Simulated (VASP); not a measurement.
# BaO (Fm-3m) in VASP: further runs, part 2 of 2

VASP 6.6.1. The steps go on from the part before.

### 3 Relaxation of cell and atoms, PBEsol

This run uses another cell than the first one, of 20.80 Å³/atom.

Input file INCAR:

```
SYSTEM = BaO
ALGO = Normal ; EDIFF = 1E-7
EDIFFG = -0.03 ; ENCUT = 600
GGA = PS ; GGA_COMPAT = .False.
IBRION = 2 ; ISIF = 3
ISMEAR = 0 ; LASPH = .True.
LCHARG = .False. ; LREAL = .False.
LWAVE = .False. ; NELM = 120
NELMIN = 4 ; NSW = 60
PREC = Accurate ; SIGMA = 0.01
```

Input file KPOINTS:

```
k-points
0
Gamma
  7 7 7
  0 0 0
```

Input file POSCAR:

```
BaO
1.0
    0.0000000000      2.7500000000      2.7500000000
    2.7500000000      0.0000000000      2.7500000000
    2.7500000000      2.7500000000      0.0000000000
Ba O
1 1
Direct
    0.0000000000      0.0000000000      0.0000000000
    0.5000000000      0.5000000000      0.5000000000
```

Potentials or basis: VASP PAW PBE potentials, release 64 (Ba_sv, O).

The run is started by

```bash
cat potpaw_PBE.64/Ba_sv/POTCAR potpaw_PBE.64/O/POTCAR > POTCAR
mpirun -np 1 vasp_std > vasp.out
```

OUTCAR:

```text
SYSTEM = BaO
   EDIFF = 1E-7
   EDIFFG = -0.03
   ENCUT = 600
   GGA = PS
   IBRION = 2
   ISIF = 3
   ISMEAR = 0
   LASPH = .True.
   LREAL = .False.
   NELM = 120
   NELMIN = 4
   NSW = 60
   PREC = Accurate

 ion  position               nearest neighbor table
   1  0.000  0.000  0.000-   2 2.75   2 2.75   2 2.75   2 2.75   2 2.75   2 2.75
   2  0.500  0.500  0.500-   1 2.75   1 2.75   1 2.75   1 2.75   1 2.75   1 2.75

  LATTYP: Found a face centered cubic cell.
 ALAT       =     5.5000000000

  Lattice vectors:

 A1 = (   0.0000000000,   2.7500000000,   2.7500000000)
 A2 = (   2.7500000000,   0.0000000000,   2.7500000000)
 A3 = (   2.7500000000,   2.7500000000,   0.0000000000)

Analysis of symmetry for initial positions (statically):
=====================================================================
 Subroutine PRICEL returns:
 Original cell was already a primitive cell.

 Routine SETGRP: Setting up the symmetry group for a
 face centered cubic supercell.

 Subroutine GETGRP returns: Found 48 space group operations
 (whereof 48 operations were pure point group operations)
 out of a pool of 48 trial point group operations.

The static configuration has the point symmetry O_h .

Analysis of symmetry for dynamics (positions and initial velocities):
=====================================================================
 Subroutine PRICEL returns:
 Original cell was already a primitive cell.

 Routine SETGRP: Setting up the symmetry group for a
 face centered cubic supercell.

 Subroutine GETGRP returns: Found 48 space group operations
 (whereof 48 operations were pure point group operations)
 out of a pool of 48 trial point group operations.

The dynamic configuration has the point symmetry O_h .

 Subroutine INISYM returns: Found 48 space group operations
 (whereof 48 operations are pure point group operations),
 and found     1 'primitive' translations

----------------------------------------------------------------------------------------

                                     Primitive cell

  volume of cell :      41.5938

  direct lattice vectors                    reciprocal lattice vectors
     0.000000000  2.750000000  2.750000000    -0.181818182  0.181818182  0.181818182
     2.750000000  0.000000000  2.750000000     0.181818182 -0.181818182  0.181818182
     2.750000000  2.750000000  0.000000000     0.181818182  0.181818182 -0.181818182

  length of vectors
     3.889087297  3.889087297  3.889087297     0.314918329  0.314918329  0.314918329

  position of ions in fractional coordinates (direct lattice)
     0.000000000  0.000000000  0.000000000
     0.500000000  0.500000000  0.500000000

  ion indices of the primitive-cell ions
   primitive index   ion index
                 1           1
                 2           2

----------------------------------------------------------------------------------------

 KPOINTS: k-points

Automatic generation of k-mesh.
 Grid dimensions read from file:
 generate k-points for:    7    7    7

 Generating k-lattice:

  Cartesian coordinates                     Fractional coordinates (reciprocal lattice)
    -0.025974026  0.025974026  0.025974026     0.142857143  0.000000000  0.000000000
     0.025974026 -0.025974026  0.025974026     0.000000000  0.142857143  0.000000000
     0.025974026  0.025974026 -0.025974026     0.000000000  0.000000000  0.142857143

  Length of vectors
     0.044988333  0.044988333  0.044988333

  Shift w.r.t. Gamma in fractional coordinates (k-lattice)
     0.000000000  0.000000000  0.000000000

 Subroutine IBZKPT returns following result:
 ===========================================

 Found     20 irreducible k-points:

 Following reciprocal coordinates:
            Coordinates               Weight
  0.000000  0.000000  0.000000      1.000000
  0.142857  0.000000  0.000000      8.000000
  0.285714  0.000000  0.000000      8.000000
  0.428571  0.000000  0.000000      8.000000
  0.142857  0.142857  0.000000      6.000000
  0.285714  0.142857  0.000000     24.000000
[... 12 lines left out ...]
 -0.428571  0.428571  0.142857     24.000000
 -0.285714  0.428571  0.142857     24.000000
   k-points           NKPTS =     20   k-points in BZ     NKDIM =     20   number of bands    NBANDS=     12
   number of dos      NEDOS =    301   number of ions     NIONS =      2
   total plane-waves  NPLWV =  32768
   dimension x,y,z NGX =    32 NGY =   32 NGZ =   32
   dimension x,y,z NGXF=    64 NGYF=   64 NGZF=   64
   ions per type =               1   1
   NGX,Y,Z   is equivalent  to a cutoff of  13.68, 13.68, 13.68 a.u.
   NGXF,Y,Z  is equivalent  to a cutoff of  27.36, 27.36, 27.36 a.u.
 SYSTEM =  BaO
   PREC   = accura    normal or accurate (medium, high low for compatibility)
   ISTART =      0    job   : 0-new  1-cont  2-samecut
   ICHARG =      2    charge: 1-file 2-atom 10-const
   ISPIN  =      1    spin polarized calculation?
   LNONCOLLINEAR =      F non collinear calculations
   LSORBIT =      F    spin-orbit coupling
   LASPH  =      T    aspherical Exc in radial PAW
   ENCUT  =  600.0 eV  44.10 Ry    6.64 a.u.   7.77  7.77  7.77*2*pi/ulx,y,z
   NELM   =    120;   NELMIN=  4; NELMDL= -5     # of ELM steps
   EDIFF  = 0.1E-06   stopping-criterion for ELM
   LREAL  =      F    real-space projection
   EDIFFG = -.3E-01   stopping-criterion for IOM
   NSW    =     60    number of steps for IOM
   IBRION =      2    ionic relax: 0-MD 1-quasi-New 2-CG
   NFREE  =      1    steps in history (QN), initial steepest desc. (CG)
   ISIF   =      3    stress and relaxation
   ISYM   =      2    0-nonsym 1-usesym 2-fastsym
   POTIM  = 0.5000    time-step for ionic-motion
   TEBEG  =    0.0;   TEEND  =   0.0 temperature during run
   PSTRESS=    0.0 pullay stress
   NELECT =      16.0000    total number of electrons
   NUPDOWN=      -1.0000    fix difference up-down
   EMIN   =  10.00;   EMAX   =-10.00  energy-range for DOS
   EFERMI =   0.00;   METHOD = LEGACY
   ISMEAR =     0;   SIGMA  =   0.01  broadening in eV -4-tet -1-fermi 0-gaus
   EFERMI_NEDOS =   21; number of points for ismear=-14 and -15
   IALGO  =     38    algorithm
   IMIX   =      4    mixing-type and parameters
     AMIX     =   0.40;   BMIX     =  1.00
     AMIX_MAG =   1.60;   BMIX_MAG =  1.00
  volume/ion in A,a.u.               =      20.80       140.34
  Fermi-wavevector in a.u.,A,eV,Ry     =   1.190617  2.249940 19.287200  1.417569
  Thomas-Fermi vector in A             =   2.326698
   LORBIT       =      0    0 simple, 1 ext, 2 COOP (PROOUT), +10 PAW based schemes
   GGA     = PS    functional components
   LHFCALC =     F    Hartree Fock is set to
   AEXX    =    0.0000 exact exchange contribution
   IVDW    =     0    specifies the selected vdW correction
   LEPSILON=     F    determine dielectric tensor
   LRPA    =     F    only Hartree local field effects (RPA)
 conjugate gradient relaxation of ions
 non-spin polarized calculation
 Gauss-broadening in eV      SIGMA  =   0.01
  energy-cutoff  :      600.00
  volume of cell :       41.59
 maximum number of plane-waves:      1411
   NGX = 15   NGY = 15   NGZ = 15

--------------------------------------- Ionic step        1  -------------------------------------------

 number of electron      15.9999997 magnetization

 Free energy of the ion-electron system (eV)
  ---------------------------------------------------
  ext. energy  EPLUGINS =         0.00000000
  ---------------------------------------------------
  free energy    TOTEN  =       -12.39738274 eV

  energy without entropy =      -12.39738274  energy(sigma->0) =      -12.39738274

------------------------ aborting loop because EDIFF is reached ----------------------------------------

  FORCE on cell =-STRESS in cart. coord.  units (eV):
  Direction    XX          YY          ZZ          XY          YZ          ZX
  --------------------------------------------------------------------------------------
  -------------------------------------------------------------------------------------
  Total        0.3615971      0.3615971      0.3615971      0.0000000      0.0000000      0.0000000
  in kB       13.9285984     13.9285984     13.9285984      0.0000000      0.0000000      0.0000000
  external PRESSURE =      13.9285984 kB  Pullay stress =       0.0000000 kB
[... 57 lines left out ...]
  energy  without entropy=      -12.3997678411  energy(sigma->0) =      -12.39976784

--------------------------------------- Ionic step        3  -------------------------------------------

 number of electron      15.9999999 magnetization

 Free energy of the ion-electron system (eV)
  ---------------------------------------------------
  ext. energy  EPLUGINS =         0.00000000
  ---------------------------------------------------
  free energy    TOTEN  =       -12.40050746 eV

  energy without entropy =      -12.40050746  energy(sigma->0) =      -12.40050746

 E-fermi :   1.7660     XC(G=0):  -9.8718

 val. band max:        1.6782566115   @ k =  -0.4286   0.4286   0.0000
 cond. band min:       3.6737735765   @ k =   0.4286   0.4286   0.0000
 fundamental gap:      1.9955169650
 Fermi energy:         1.7660146380

 k-point     1 :       0.0000    0.0000    0.0000
  band No.  band energies     occupation
      1     -24.1099      2.00000
      2     -13.2088      2.00000
      3      -8.5919      2.00000
      4      -8.5919      2.00000
      5      -8.5919      2.00000
      6       1.3682      2.00000
      7       1.3682      2.00000
      8       1.3682      2.00000
      9       5.1136      0.00000
     10       6.3631      0.00000
     11       6.3631      0.00000
     12       6.3631      0.00000
[... 312 lines left out ...]
  FREE ENERGIE OF THE ION-ELECTRON SYSTEM (eV)
  ---------------------------------------------------
  free  energy   TOTEN  =       -12.4005074612 eV

  energy  without entropy=      -12.4005074612  energy(sigma->0) =      -12.40050746

 reached required accuracy - stopping structural energy minimisation
```

Wall time 31 s (1 thread of AMD EPYC 7R43 (Zen 3), shared host); peak memory 0.15 GiB.

What came out:

```yaml
Free_energy: -12.4005 eV
Relaxed_volume: 21.16 Å³/atom
Relaxed_cell: a = 3.912 Å, b = 3.912 Å, c = 3.912 Å, α = 60.00°, β = 60.00°, γ = 60.00°
Space_group_after_relaxing_to_0.1_Å: Fm-3m (No. 225)
Energy_gained_by_relaxing: 1.6 meV/atom
Ionic_steps: 3
Pressure_after_relaxing: 0.0 GPa
Band_gap_on_the_k_mesh: 2.00 eV (least direct gap 2.14 eV)
```

Step by step:
```csv
step,energy change (eV),largest force (eV/Å),pressure (GPa),volume (Å³)
1,0.0000,0.0000,1.39,41.59
2,-0.0024,0.0000,-0.64,42.69
3,-0.0031,0.0000,0.00,42.33
```

Final structure:
```
Ba O
1.0
     0.00000    2.76604    2.76604
     2.76604    0.00000    2.76604
     2.76604    2.76604    0.00000
Ba O
1 1
Direct
  0.00000 0.00000 0.00000
  0.50000 0.50000 0.50000
```

Caveat: the PAW data sets were made with another functional, which shifts forces and pressure a little; spin-orbit coupling is left out, which moves the levels of the heavy elements; an odd mesh through Γ misses points on the zone boundary, where band edges can lie. Zero-point motion and thermal expansion aren't in these numbers.
